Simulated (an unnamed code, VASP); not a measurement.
One calculation of HBr, two programs

```xyz
2
Lattice="0.0000 3.8550 3.8560 1.6714 0.0000 3.8560 1.6714 3.8550 0.0000" Properties=species:S:1:pos:R:3 pbc="T T T"
H     0.0000    0.0000    0.0000
Br    1.6714    3.8550    3.8560
```

Alike in both runs: functional PBEsol; k mesh 9 × 9 × 9; occupations fermi-dirac, width 0.02 eV; no spin polarisation.

The unnamed code relaxed the structure, and its values are those at the end. VASP's run is a single point on that final structure, the one shown.

|  | VASP | unnamed code |
| --- | --- | --- |
| version | VASP 6.6.1 | unnamed code |
| potentials or method | VASP PAW PBE potentials, release 64 (H, Br) | PAW with the unnamed code's default frozen-core files, scalar-relativistic |
| plane-wave cutoff (eV) | 520 | 420 |
| valence electrons in the cell | 8 | 8 |

```csv
,VASP,unnamed code,unnamed code less VASP
pressure (GPa),0.0,0.0,+0.01
```

VASP's potentials were made for PBE, not for PBEsol.

Cost of the runs:

|  | unnamed code | VASP |
| --- | --- | --- |
| wall time | 56 s | not given |
| run on | 1 thread | 1 core |
| processor | Intel Xeon Platinum 8259CL (Skylake/Cascade Lake) | Intel Xeon Platinum 8488C (Sapphire Rapids) |
| launch command | `dft run input.yaml --threads 1 --pin off --max-ram 2048MiB --backend cpu --events-out ev --progress --plain --runs-dir out` | `mpirun -np 1 vasp_std > vasp.out` |

Each time is that of a single run on a host shared with other jobs, which can slow it. The unnamed code's time covers its whole relaxation, of 25 steps. The unnamed code was a development build.
